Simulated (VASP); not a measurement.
# Mo2W: single point with PBE

The system is Mo2W.

```
Mo W
1.0
     4.48271    0.00000    0.00000
    -2.24136    3.88214    0.00000
     0.00000    0.00000    2.74059
Mo W
2 1
Direct
  0.33333 0.66667 0.66594
  0.66667 0.33333 0.33406
  0.00000 0.00000 0.00000
```

* Program: VASP 6.6.1
* Task: single point
* Functional: PBE
* Potentials or basis: VASP PAW PBE potentials, release 64 (Mo_sv, W_sv)
* Cutoff: 500 eV
* k mesh: 6 × 6 × 6
* Occupations: gaussian, width 0.1 eV
* Spin: no spin polarisation
* Dipole correction: no
* Further INCAR settings: ALGO = Normal; EDIFF = 1e-06; NBANDS = 28

```yaml
Pressure: 0.1 GPa
Largest_force: 0.031 eV/Å
Band_gap_on_the_k_mesh: zero (bands 21 and 22 overlap by 3.25 eV)
```

Forces on the atoms (eV/Å):
```
Mo   0.000  0.000 -0.031
Mo   0.000  0.000  0.031
W    0.000  0.000  0.000
```

Stress tensor (GPa, compression positive):
```
 0.42  0.00  0.00
 0.00  0.42  0.00
 0.00  0.00 -0.64
```

Levels at points of the mesh, in eV from the Fermi level:
```
           k point  band 17  band 18  band 19  band 20  band 21  band 22  band 23  band 24  band 25  band 26
(0.00, 0.00, 0.00)    -2.53    -2.34    -2.34    -1.34    -1.31    -1.31     1.72     1.72     2.02     2.02
(0.50, 0.00, 0.00)    -2.55    -2.47    -2.35    -2.30     0.73     1.04     1.23     1.69     1.95     2.19
(0.00, 0.00, 0.50)    -3.18    -3.16    -3.16    -3.08     1.94     1.94     2.51     2.51     4.15     4.27
(0.50, 0.00, 0.50)    -3.54    -3.41    -1.91    -1.81     1.07     1.24     1.51     1.78     2.53     2.80
```

Wall time 26 s on 1 thread of Intel Xeon 8481C (shared host), peak memory 0.19 GiB.

Caveat: the k points lie up to 0.38 Å⁻¹ apart, too coarse for converged energies and pressures of a metal; spin-orbit coupling is left out, which moves the levels of the heavy elements.
